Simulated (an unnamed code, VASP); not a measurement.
## Two plane-wave programs on Si4Ge2Ir

```xyz
7
Lattice="4.0105 0.0000 0.0000 -2.0053 3.4732 0.0000 0.0000 0.0000 10.2317" Properties=species:S:1:pos:R:3 pbc="T T T"
Si    0.0000    2.3155    0.6916
Si    0.0000    2.3155    3.0777
Si    2.0053    1.1577    9.5402
Si    2.0053    1.1577    7.1540
Ge    0.0000    0.0000    3.8616
Ge    0.0000    0.0000    6.3702
Ir    0.0000    0.0000    0.0000
```

Alike in both runs: functional PBE; k mesh 12 × 12 × 4; occupations gaussian, width 0.1 eV; no spin polarisation.

The unnamed code relaxed the structure, and its values are those at the end. VASP's run is a single point on that final structure, the one shown.

|  | VASP | unnamed code |
| --- | --- | --- |
| version | VASP 6.6.1 | unnamed code |
| potentials or method | VASP PAW PBE potentials, release 64 (Si, Ge_d, Ir) | scalar-relativistic, plane waves, PAW |
| plane-wave cutoff (eV) | 520 | 420 |
| valence electrons in the cell | 53 | 61 |

```tsv
	VASP	unnamed code	unnamed code less VASP
gap on the k mesh at the Fermi level (eV)	none	none	-
pressure (GPa)	0.0	0.0	-0.04
rms of the force components (eV/Å)	0.010	0.001	-0.0083
```

A gap of «none» marks a metal or a gap that the smearing closes. VASP's potentials hold 53 valence electrons a cell and the unnamed code's 61, so a difference there can come from the potentials and not from the codes.

Spin-orbit coupling is off throughout.

Cost of the runs:

- unnamed code: 147 s of wall time on 1 thread of an Intel Xeon Platinum 8259CL (Skylake/Cascade Lake), started by `dft run input.yaml --threads 1 --pin off --max-ram 2560MiB --backend cpu --events-out ev --progress --plain --runs-dir out`.

Each time is that of a single run on a host shared with other jobs, which can slow it. The unnamed code's time covers its whole relaxation, of 4 steps. The unnamed code was a development build. These times show the scale of the cost.
